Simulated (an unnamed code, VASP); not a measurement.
## Two plane-wave programs on Nb

```
Nb
1.0
    -1.63621    1.63621    1.63621
     1.63621   -1.63621    1.63621
     1.63621    1.63621   -1.63621
Nb
1
Cartesian
  0.0000 0.0000 0.0000
```

Alike in both runs: functional PBEsol; k mesh 18 × 18 × 18; occupations gaussian, width 0.1 eV; no spin polarisation.

The unnamed code relaxed the structure, and its values are those at the end. VASP's run is a single point on that final structure, the one shown.

```csv
,VASP,unnamed code
version,VASP 6.6.1,unnamed code
potentials or method,"VASP PAW PBE potentials, release 64 (Nb_sv)","scalar-relativistic, plane waves, PAW"
plane-wave cutoff (eV),500,420
valence electrons in the cell,13,13
```

The unnamed code gave:

* gap on the k mesh at the Fermi level (eV): none
* pressure (GPa): 0.0

Question: What did VASP give for the same quantities?

Answer: gap on the k mesh at the Fermi level (eV): none; pressure (GPa): -0.4.

VASP's potentials were made for PBE, not for PBEsol, and the unnamed code warns of the same on its side. A gap of «none» marks a metal or a gap that the smearing closes.

Time and hardware:

- unnamed code: 2 s of wall time on 4 threads of an Intel Xeon Platinum 8488C (Sapphire Rapids), started by `dft run input.yaml --threads 4 --pin off --max-ram 10240MiB --backend cpu --events-out ev --progress --plain --runs-dir out`.

Each run was timed once on a shared host, so it is rough. The unnamed code's time covers its whole relaxation, of 4 steps. The unnamed code was a development build.
